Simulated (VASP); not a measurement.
Here is a VASP 6.6.1 calculation.

The input INCAR:

```
SYSTEM = Fe2O3
PREC = Accurate ; ENCUT = 600
EDIFF = 1E-6 ; ISMEAR = -1
SIGMA = 0.05 ; LREAL = .FALSE.
LASPH = .TRUE. ; NELM = 200
ALGO = Normal ; ISIF = 2
LWAVE = .FALSE. ; LCHARG = .FALSE.
ISPIN = 2 ; MAGMOM = 3 3 3 3 0 0 0 0 0 0
LORBIT = 11 ; LMAXMIX = 4
GGA = PE ; NBANDS = 49
GGA_COMPAT = .FALSE.
```

KPOINTS

```
regular mesh
0
G
  7 7 7
  0 0 0
```

File POSCAR:

```
Fe2O3
1.0
    2.3863714661      1.3777722083      4.4363739455
   -2.3863714661      1.3777722083      4.4363739455
    0.0000000000     -2.7555444167      4.4363739455
Fe O
4 6
Direct
    0.3454997541      0.3454997541      0.3454997541
    0.1545002459      0.1545002459      0.1545002459
    0.6545002459      0.6545002459      0.6545002459
    0.8454997541      0.8454997541      0.8454997541
    0.5631242124      0.2500000000      0.9368757876
    0.2500000000      0.9368757876      0.5631242124
    0.9368757876      0.5631242124      0.2500000000
    0.4368757876      0.7500000000      0.0631242124
    0.7500000000      0.0631242124      0.4368757876
    0.0631242124      0.4368757876      0.7500000000
```

Potentials or basis: VASP PAW PBE potentials, release 64 (Fe, O).

Command:

```console
$ cat potpaw_PBE.64/Fe/POTCAR potpaw_PBE.64/O/POTCAR > POTCAR
$ mpirun -np 1 vasp_std > vasp.out
```

Q: Predict the pressure.

A: 1.3 GPa.

Q: What does it give for the largest force?

A: 0.040 eV/Å.

Q: Estimate the band gap on the k mesh.

A: Zero (filled and empty bands overlap).

Q: Predict the site moments.

A: Fe +0.94; O +0.03 μB.

Forces in eV/Å, atoms in the order of the input:
```
Fe   0.000  0.000  0.040
Fe   0.000  0.000 -0.040
Fe   0.000  0.000 -0.040
Fe   0.000  0.000  0.040
O    0.010  0.017  0.000
O    0.010 -0.017  0.000
O   -0.020  0.000  0.000
O   -0.010 -0.017  0.000
O   -0.010  0.017  0.000
O    0.020  0.000  0.000
```

Caveat: semilocal functionals often make such compounds metallic where correlation or magnetic order opens a gap, which also shifts bond lengths; the run started ferromagnetic, and an antiferromagnetic order may lie lower in energy. With open d or f shells a metallic result of PBE can be an artefact of self-interaction; +U or a hybrid may open a gap.

Timing: a run of the PBE single point behind this (10 atoms in its input) took 12 min of wall time on one MPI rank of Intel Xeon Platinum 8124M (Skylake/Cascade Lake). The host was shared, so the time is rough.
